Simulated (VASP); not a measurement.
# LiNbO3 (R-3) in VASP: electric field gradients with PBE

Aim: the electric field gradients of LiNbO3 with PBE.

Everything below comes from runs of VASP 6.6.1. Logs are shortened: lines on timing, memory, paths and dates and some standing lists are left out, and cuts for length are marked.

**1. The cell of the first run**

Symmetry: R-3, No. 148, trigonal system. The conventional cell has a = 5.212 Å, b = 5.212 Å, c = 14.356 Å, α = 90.00°, β = 90.00°, γ = 120.00°. Li (site symmetry 3) has 6 O at 2.15 to 2.26 Å within 2.8 Å. Within 2.5 Å of Nb (site symmetry 3) lie 6 O at 1.89 to 2.14 Å. O (site symmetry 1) has 2 Nb at 1.89 to 2.14 Å and 2 Li at 2.15 to 2.26 Å within 2.5 Å.

**2. Electric field gradients, PBE, non-collinear spin, zero start, spin-orbit coupling**

Contents of INCAR:

```
SYSTEM = LiNbO3
PREC = Accurate
ENCUT = 650
EDIFF = 1E-8
ISMEAR = -1
SIGMA = 0.02
LREAL = .False.
LASPH = .True.
NELM = 200
ALGO = Normal
ISIF = 2
LWAVE = .False.
LCHARG = .False.
MAGMOM = 0 0 0 0 0 0 0 0 0 0 0 0 0 0 0 0 0 0 0 0 0 0 0 0 0 0 0 0 0 0
LORBIT = 11
LSORBIT = .True.
GGA_COMPAT = .False.
LORBMOM = .True.
LMAXMIX = 4
GGA = PE
LEFG = .True.
NBANDS = 88
LUSENCCL = .False.
```

Contents of KPOINTS:

```
regular mesh
0
Gamma
  7 7 7
  0 0 0
```

Contents of POSCAR:

```
LiNbO3
1.0
    2.6059990464      1.5045742509      4.7853300000
   -2.6059990464      1.5045742509      4.7853300000
    0.0000000000     -3.0091485019      4.7853300000
Li Nb O
2 2 6
Direct
    0.3564845615      0.3564845615      0.3564845615
    0.6435154385      0.6435154385      0.6435154385
    0.1439510895      0.1439510895      0.1439510895
    0.8560489105      0.8560489105      0.8560489105
    0.5618131452      0.9551681648      0.2162629037
    0.2162629037      0.5618131452      0.9551681648
    0.9551681648      0.2162629037      0.5618131452
    0.4381868548      0.0448318352      0.7837370963
    0.7837370963      0.4381868548      0.0448318352
    0.0448318352      0.7837370963      0.4381868548
```

Potentials or basis: VASP PAW PBE potentials, release 64 (Li_sv, Nb_sv, O).

Launch:

```sh
$ cat potpaw_PBE.64/Li_sv/POTCAR potpaw_PBE.64/Nb_sv/POTCAR potpaw_PBE.64/O/POTCAR > POTCAR
$ mpirun -np 1 vasp_ncl > vasp.out
```

OUTCAR:

```text
SYSTEM = LiNbO3
   PREC = Accurate
   ENCUT = 650
   EDIFF = 1E-8
   ISMEAR = -1
   LREAL = .False.
   LASPH = .True.
   NELM = 200
   ISIF = 2
   LORBIT = 11
   LSORBIT = .True.
   GGA = PE

 ion  position               nearest neighbor table
   1  0.356  0.356  0.356-   9 2.15   8 2.15  10 2.15   7 2.26   6 2.26   5 2.26
   2  0.644  0.644  0.644-   6 2.15   5 2.15   7 2.15  10 2.26   9 2.26   8 2.26
   3  0.144  0.144  0.144-  10 1.89   8 1.89   9 1.89   6 2.14   7 2.14   5 2.14
   4  0.856  0.856  0.856-   7 1.89   5 1.89   6 1.89   9 2.14  10 2.14   8 2.14
   5  0.562  0.955  0.216-   4 1.89   3 2.14   2 2.15   1 2.26
   6  0.216  0.562  0.955-   4 1.89   3 2.14   2 2.15   1 2.26
   7  0.955  0.216  0.562-   4 1.89   3 2.14   2 2.15   1 2.26
   8  0.438  0.045  0.784-   3 1.89   4 2.14   1 2.15   2 2.26
   9  0.784  0.438  0.045-   3 1.89   4 2.14   1 2.15   2 2.26
  10  0.045  0.784  0.438-   3 1.89   4 2.14   1 2.15   2 2.26

  LATTYP: Found a trigonal (rhomboedric) cell.
 ALAT       =     5.6528185815
 COS(alpha) =     0.5749417937

  Lattice vectors:

 A1 = (   2.6059990464,   1.5045742509,   4.7853300000)
 A2 = (  -2.6059990464,   1.5045742509,   4.7853300000)
 A3 = (   0.0000000000,  -3.0091485019,   4.7853300000)

Analysis of symmetry for initial positions (statically):
=====================================================================
 Subroutine PRICEL returns:
 Original cell was already a primitive cell.

 Routine SETGRP: Setting up the symmetry group for a
 trigonal (rhombohedral) supercell.

 Subroutine GETGRP returns: Found  6 space group operations
 (whereof  6 operations were pure point group operations)
 out of a pool of 12 trial point group operations.

The static configuration has the point symmetry S_6 .

Analysis of symmetry for dynamics (positions and initial velocities):
=====================================================================
 Subroutine PRICEL returns:
 Original cell was already a primitive cell.

 Routine SETGRP: Setting up the symmetry group for a
 trigonal (rhombohedral) supercell.

 Subroutine GETGRP returns: Found  6 space group operations
 (whereof  6 operations were pure point group operations)
 out of a pool of 12 trial point group operations.

The dynamic configuration has the point symmetry S_6 .

Analysis of structural, dynamic, and magnetic symmetry:
=====================================================================
 Subroutine PRICEL returns:
 Original cell was already a primitive cell.

 Routine SETGRP: Setting up the symmetry group for a
 trigonal (rhombohedral) supercell.

 Subroutine GETGRP returns: Found  6 space group operations
 (whereof  6 operations were pure point group operations)
 out of a pool of 12 trial point group operations.

The overall configuration has the point symmetry S_6 .

 Subroutine INISYM returns: Found  6 space group operations
 (whereof  6 operations are pure point group operations),
 and found     1 'primitive' translations

----------------------------------------------------------------------------------------

                                     Primitive cell

  volume of cell :     112.5773

  direct lattice vectors                    reciprocal lattice vectors
     2.605999046  1.504574251  4.785330000     0.191864997  0.110773308  0.069657335
    -2.605999046  1.504574251  4.785330000    -0.191864997  0.110773308  0.069657335
     0.000000000 -3.009148502  4.785330000     0.000000000 -0.221546616  0.069657335

  length of vectors
     5.652818581  5.652818581  5.652818582     0.232239203  0.232239203  0.232239203

  position of ions in fractional coordinates (direct lattice)
     0.356484561  0.356484561  0.356484561
     0.643515439  0.643515439  0.643515439
     0.143951089  0.143951089  0.143951089
     0.856048911  0.856048911  0.856048911
     0.561813145  0.955168165  0.216262904
     0.216262904  0.561813145  0.955168165
     0.955168165  0.216262904  0.561813145
     0.438186855  0.044831835  0.783737096
     0.783737096  0.438186855  0.044831835
     0.044831835  0.783737096  0.438186855

  ion indices of the primitive-cell ions
   primitive index   ion index
                 1           1
                 2           2
                 3           3
                 4           4
                 5           5
                 6           6
                 7           7
                 8           8
                 9           9
                10          10
[... 2192 lines left out ...]
   5     -17.017    -2.178    19.195       0.773
   6     -17.017    -2.178    19.195       0.773
   7     -17.017    -2.178    19.195       0.773
   8     -17.017    -2.178    19.195       0.773
   9     -17.017    -2.178    19.195       0.773
  10     -17.017    -2.178    19.195       0.773
----------------------------------------------------------------------

           NMR quadrupolar parameters

 Cq : quadrupolar parameter    Cq=e*Q*V_zz/h
 eta: asymmetry parameters     (V_yy - V_xx)/ V_zz
 Q  : nuclear electric quadrupole moment in mb (millibarn)
----------------------------------------------------------------------
 ion       Cq(MHz)       eta       Q (mb)
----------------------------------------------------------------------
   1       0.001       0.000       1.000
   2       0.001       0.000       1.000
   3       0.186       0.000       1.000
   4       0.186       0.000       1.000
   5       0.046       0.773       1.000
   6       0.046       0.773       1.000
   7       0.046       0.773       1.000
   8       0.046       0.773       1.000
   9       0.046       0.773       1.000
  10       0.046       0.773       1.000
----------------------------------------------------------------------

 orbital moment (x)

 # of ion     p       d       tot
 ----------------------------------------
  1        -0.000   0.000  -0.000
  2        -0.000   0.000  -0.000
  3         0.000  -0.000  -0.000
  4         0.000  -0.000  -0.000
  5         0.000   0.000   0.000
  6        -0.000   0.000  -0.000
  7        -0.000   0.000  -0.000
  8         0.000   0.000   0.000
  9        -0.000   0.000  -0.000
 10        -0.000   0.000  -0.000
 ----------------------------------------
           -0.000  -0.000  -0.000

 orbital moment (y)

 # of ion     p       d       tot
 ----------------------------------------
  1         0.000   0.000   0.000
  2         0.000   0.000   0.000
  3        -0.000  -0.000  -0.000
  4        -0.000  -0.000  -0.000
  5         0.000   0.000   0.000
  6         0.000   0.000   0.000
  7        -0.000   0.000  -0.000
  8         0.000   0.000   0.000
  9         0.000   0.000   0.000
 10        -0.000   0.000  -0.000
 ----------------------------------------
           -0.000  -0.000  -0.000

 orbital moment (z)

 # of ion     p       d       tot
 ----------------------------------------
  1         0.000   0.000   0.000
  2         0.000   0.000   0.000
  3        -0.000   0.000   0.000
  4        -0.000   0.000   0.000
  5         0.000   0.000   0.000
  6         0.000   0.000   0.000
  7         0.000   0.000   0.000
  8         0.000   0.000   0.000
  9         0.000   0.000   0.000
 10         0.000   0.000   0.000
 ----------------------------------------
            0.000   0.000   0.000

 Spin-Orbit-Coupling matrix elements

 Ion:    1  E_soc:     -0.0000000
 l=   1
     0.0000000    -0.0000000    -0.0000000
    -0.0000000     0.0000000    -0.0000000
    -0.0000000    -0.0000000     0.0000000
 l=   2
     0.0000000     0.0000000     0.0000000     0.0000000     0.0000000
     0.0000000     0.0000000     0.0000000     0.0000000     0.0000000
     0.0000000     0.0000000     0.0000000     0.0000000     0.0000000
     0.0000000     0.0000000     0.0000000     0.0000000     0.0000000
     0.0000000     0.0000000     0.0000000     0.0000000     0.0000000
 l=   3
     0.0000000     0.0000000     0.0000000     0.0000000     0.0000000     0.0000000     0.0000000
     0.0000000     0.0000000     0.0000000     0.0000000     0.0000000     0.0000000     0.0000000
     0.0000000     0.0000000     0.0000000     0.0000000     0.0000000     0.0000000     0.0000000
     0.0000000     0.0000000     0.0000000     0.0000000     0.0000000     0.0000000     0.0000000
[... 169 lines left out ...]
 l=   2
     0.0000000     0.0000000     0.0000000     0.0000000     0.0000000
     0.0000000     0.0000000     0.0000000     0.0000000     0.0000000
     0.0000000     0.0000000     0.0000000     0.0000000     0.0000000
     0.0000000     0.0000000     0.0000000     0.0000000     0.0000000
     0.0000000     0.0000000     0.0000000     0.0000000     0.0000000
 l=   3
     0.0000000     0.0000000     0.0000000     0.0000000     0.0000000     0.0000000     0.0000000
     0.0000000     0.0000000     0.0000000     0.0000000     0.0000000     0.0000000     0.0000000
     0.0000000     0.0000000     0.0000000     0.0000000     0.0000000     0.0000000     0.0000000
     0.0000000     0.0000000     0.0000000     0.0000000     0.0000000     0.0000000     0.0000000
     0.0000000     0.0000000     0.0000000     0.0000000     0.0000000     0.0000000     0.0000000
     0.0000000     0.0000000     0.0000000     0.0000000     0.0000000     0.0000000     0.0000000
     0.0000000     0.0000000     0.0000000     0.0000000     0.0000000     0.0000000     0.0000000

 total charge

# of ion       s       p       d       tot
------------------------------------------
    1        2.008   0.035   0.000   2.043
    2        2.008   0.035   0.000   2.043
    3        2.213   6.138   2.158  10.510
    4        2.213   6.138   2.158  10.510
    5        1.570   3.484   0.000   5.053
    6        1.570   3.484   0.000   5.053
    7        1.570   3.484   0.000   5.053
    8        1.570   3.484   0.000   5.053
    9        1.570   3.484   0.000   5.053
   10        1.570   3.484   0.000   5.053
--------------------------------------------------
tot         17.859  33.250   4.317  55.426

 magnetization (x)

# of ion       s       p       d       tot
------------------------------------------
    1        0.000   0.000   0.000   0.000
    2        0.000   0.000   0.000   0.000
    3        0.000   0.000  -0.000  -0.000
    4        0.000   0.000  -0.000  -0.000
    5       -0.000  -0.000   0.000  -0.000
    6       -0.000   0.000   0.000   0.000
    7        0.000  -0.000   0.000  -0.000
    8       -0.000  -0.000   0.000  -0.000
    9       -0.000   0.000   0.000   0.000
   10        0.000  -0.000   0.000  -0.000
--------------------------------------------------
tot         -0.000  -0.000  -0.000  -0.000

 magnetization (y)

# of ion       s       p       d       tot
------------------------------------------
    1       -0.000  -0.000   0.000  -0.000
    2       -0.000  -0.000   0.000  -0.000
    3        0.000  -0.000   0.000   0.000
    4        0.000  -0.000   0.000   0.000
    5        0.000  -0.000   0.000  -0.000
    6       -0.000   0.000   0.000   0.000
    7       -0.000   0.000   0.000   0.000
    8        0.000  -0.000   0.000  -0.000
    9       -0.000   0.000   0.000   0.000
   10       -0.000   0.000   0.000   0.000
--------------------------------------------------
tot          0.000  -0.000   0.000   0.000

 magnetization (z)

# of ion       s       p       d       tot
------------------------------------------
    1        0.000   0.000   0.000   0.000
    2        0.000   0.000   0.000   0.000
    3       -0.000   0.000  -0.000  -0.000
    4       -0.000   0.000  -0.000  -0.000
    5       -0.000   0.000   0.000   0.000
    6       -0.000   0.000   0.000   0.000
    7       -0.000   0.000   0.000   0.000
    8       -0.000   0.000   0.000   0.000
    9       -0.000   0.000   0.000   0.000
   10       -0.000   0.000   0.000   0.000
--------------------------------------------------
tot         -0.000   0.000  -0.000  -0.000
```

Wall time 23 min (1 × NVIDIA H100 80GB with 1 thread of Intel Xeon Platinum 8481C at 2.70GHz (Sapphire Rapids), shared host); peak memory 2.3 GiB.

Results:

| Item | Value |
| --- | --- |
| Free energy | -80.0128 eV |
| Pressure | 1.3 GPa |
| Largest force | 0.013 eV/Å |
| Net moment | 0.00 μB per cell |
| Largest electric field gradient by atom | Li +0.4; Nb +76.8; O +19.2 V/Å² |
| Valence electrons inside the program's atomic spheres | Li 2.04; Nb 10.51; O 5.05 |

Forces on the atoms (eV/Å):
```
Li   0.000  0.000  0.007
Li   0.000  0.000 -0.007
Nb   0.000  0.000 -0.013
Nb   0.000  0.000  0.013
O    0.011  0.001  0.000
O   -0.006  0.009  0.000
O   -0.005 -0.010  0.000
O   -0.011 -0.001  0.000
O    0.006 -0.009  0.000
O    0.005  0.010  0.000
```

Stress tensor (GPa, compression positive):
```
1.61 0.00 0.00
0.00 1.61 0.00
0.00 0.00 0.55
```

Moments on the atoms (μB; x, y, z):
```
Li  0.00 0.00 0.00
Li  0.00 0.00 0.00
Nb  0.00 0.00 0.00
Nb  0.00 0.00 0.00
O   0.00 0.00 0.00
O   0.00 0.00 0.00
O   0.00 0.00 0.00
O   0.00 0.00 0.00
O   0.00 0.00 0.00
O   0.00 0.00 0.00
```

Electric field gradients, principal values (V/Å²):
```tsv
atom	least	middle	greatest (by size)
1 Li	-0.198	-0.198	0.395
2 Li	-0.198	-0.198	0.395
3 Nb	-38.402	-38.402	76.803
4 Nb	-38.402	-38.402	76.803
5 O	-2.178	-17.017	19.195
6 O	-2.178	-17.017	19.195
7 O	-2.178	-17.017	19.195
8 O	-2.178	-17.017	19.195
9 O	-2.178	-17.017	19.195
10 O	-2.178	-17.017	19.195
```

Caveat: without QUAD_EFG the Cq values of the log hold for a quadrupole moment of 1 mb, not for the nuclei.
